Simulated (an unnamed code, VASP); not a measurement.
**Cu6H: VASP beside the unnamed code**

The input INCAR:

```
  PREC = Accurate
  ENCUT = 520
  EDIFF = 1E-6
  ISMEAR = 0
  SIGMA = 0.1
  LREAL = F
  LASPH = T
  NELM = 60
  ALGO = Fast
  ISIF = 2
  LWAVE = F
  LCHARG = F
  LDIPOL = T
  IDIPOL = 3
  DIPOL = 0.5 0.5 0.287
  GGA = PE
  NBANDS = 80
```

Contents of KPOINTS:

```
Automatic mesh
0
Gamma
  5 5 1
```

Contents of POSCAR:

```
Cu6H
1.0
    5.1332392722      0.0000000000      0.0000000000
    0.0000000000      5.1332392722      0.0000000000
    0.0000000000      0.0000000000     21.5289058579
Cu H
12 2
Direct
    0.2500000000      0.2500000000      0.1857967157
    0.2500000000      0.7500000000      0.1857967157
    0.7500000000      0.2500000000      0.1857967157
    0.7500000000      0.7500000000      0.1857967157
    0.0000000000      0.0000000000      0.2677566944
    0.0000000000      0.5000000000      0.2677566944
    0.5000000000      0.0000000000      0.2677566944
    0.5000000000      0.5000000000      0.2677566944
    0.2500000000      0.2500000000      0.3497114952
    0.2500000000      0.7500000000      0.3497114952
    0.7500000000      0.2500000000      0.3497114952
    0.7500000000      0.7500000000      0.3497114952
    0.1866871516      1.0000000000      0.4003411002
    0.3133128484      1.0000000000      0.4003411002
```

Input for the unnamed code:

```yaml
crystal:
  lattice:
    - [5.1332392722, 0.0, 0.0]
    - [0.0, 5.1332392722, 0.0]
    - [0.0, 0.0, 21.5289058579]
  atoms:
    - { symbol: Cu, position: [0.25, 0.25, 0.1857967157] }
    - { symbol: Cu, position: [0.25, 0.75, 0.1857967157] }
    - { symbol: Cu, position: [0.75, 0.25, 0.1857967157] }
    - { symbol: Cu, position: [0.75, 0.75, 0.1857967157] }
    - { symbol: Cu, position: [0.0, 0.0, 0.2677566944] }
    - { symbol: Cu, position: [0.0, 0.5, 0.2677566944] }
    - { symbol: Cu, position: [0.5, 0.0, 0.2677566944] }
    - { symbol: Cu, position: [0.5, 0.5, 0.2677566944] }
    - { symbol: Cu, position: [0.25, 0.25, 0.3497114952] }
    - { symbol: Cu, position: [0.25, 0.75, 0.3497114952] }
    - { symbol: Cu, position: [0.75, 0.25, 0.3497114952] }
    - { symbol: Cu, position: [0.75, 0.75, 0.3497114952] }
    - { symbol: H, position: [0.1866871516, 1.0, 0.4003411002] }
    - { symbol: H, position: [0.3133128484, 1.0, 0.4003411002] }
basis:
  ecutwfc: 420
kpoints:
  mp_grid: { grid: [5, 5, 1] }
hamiltonian:
  xc: pbe
scf:
  occupations: { method: gaussian, width: 0.1 }
output:
  forces: true
  eigenvalues: true
  write_density: true
  write_potential: true
  elf: true
  volumetric_format: npy
efield:
  axis: 3
  dipole_correction: true
  ramp_width: 0.04
```

Alike in both runs: task single point; functional PBE; k mesh 5 × 5 × 1; occupations gaussian, width 0.1 eV; no spin polarisation.

```csv
,VASP,unnamed code
version,VASP 6.6.1,unnamed code
potentials or method,"VASP PAW PBE potentials, release 64 (Cu, H)","scalar-relativistic, plane waves, PAW"
plane-wave cutoff (eV),520,420
valence electrons in the cell,134,230
```

|  | VASP | unnamed code | unnamed code less VASP |
| --- | --- | --- | --- |
| gap on the k mesh at the Fermi level (eV) | none | none | - |
| rms of the force components (eV/Å) | 1.686 | 1.677 | -0.0092 |

Atom by atom the forces differ by 0.017 eV/Å (rms over components). A gap of «none» marks a metal or a gap that the smearing closes. VASP's potentials hold 134 valence electrons a cell and the unnamed code's 230, so a difference there can come from the potentials and not from the codes. The unnamed code's warnings: xc potential rough in thin density.

Run times:

- unnamed code: 25 s of wall time on 4 threads of an Arm Neoverse V2, started by `dft run input.yaml --threads 4 --pin off --max-ram 12288MiB --backend cpu --events-out ev --progress --plain --runs-dir out`.

Each run was timed once on a host shared with other jobs, which can slow it. A time includes anything else that the run computed. The unnamed code was a development build. These times show the scale of the cost.
